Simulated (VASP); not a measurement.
A run of VASP 6.6.1:

File INCAR:

```
PREC     = Accurate       # precision mode
ENCUT    = 400            # plane-wave cutoff, eV
EDIFF    = 1E-6           # SCF threshold, eV
ISMEAR   = 0              # smearing method
SIGMA    = 0.04           # smearing width, eV
LREAL    = False          # projectors in reciprocal space
LASPH    = True           # aspherical terms in the spheres
NELM     = 120            # most SCF steps
ALGO     = Normal         # electronic algorithm
ISIF     = 2              # what is computed and relaxed
LWAVE    = False          # write WAVECAR
LCHARG   = False          # write CHGCAR
LDIPOL   = True         
IDIPOL   = 3            
DIPOL    = 0.5 0.5 0.498
GGA      = CA             # functional
NBANDS   = 34             # bands
GGA_COMPAT= False        
NELMDL   = -8
```

KPOINTS

```
Automatic mesh
0
Gamma
  12 12 1
```

POSCAR

```
ZrSnSe2S2
1.0
    3.6628046286      0.0000000000      0.0000000000
   -1.8314023143      3.1720818574      0.0000000000
    0.0000000000      0.0000000000     24.1200000000
S Sn Se Zr
2 1 2 1
Direct
    0.3333333333      0.6666666667      0.3140727945
    0.6666666667      0.3333333333      0.4346643070
    0.0000000000      0.0000000000      0.3741499904
    0.0000000000      0.0000000000      0.5554418061
    0.3333333333      0.6666666667      0.6875988394
    0.6666666667      0.3333333333      0.6216344518
```

Potentials or basis: VASP PAW LDA potentials, release 64 (S, Sn_d, Se, Zr_sv).

Launch:

```sh
$ cat potpaw_LDA.64/S/POTCAR potpaw_LDA.64/Sn_d/POTCAR potpaw_LDA.64/Se/POTCAR potpaw_LDA.64/Zr_sv/POTCAR > POTCAR
$ mpirun -np 1 vasp_std > vasp.out
```

Hardware: 1 thread of Intel(R) Xeon(R) Processor (Emerald Rapids), on a shared host.

Question: Estimate the wall time of this run.

Answer: Wall time 2.5 min on 1 thread of Intel(R) Xeon(R) Processor (Emerald Rapids) (shared host), peak memory 0.32 GiB. Counts: scf iterations 28, k points 19.
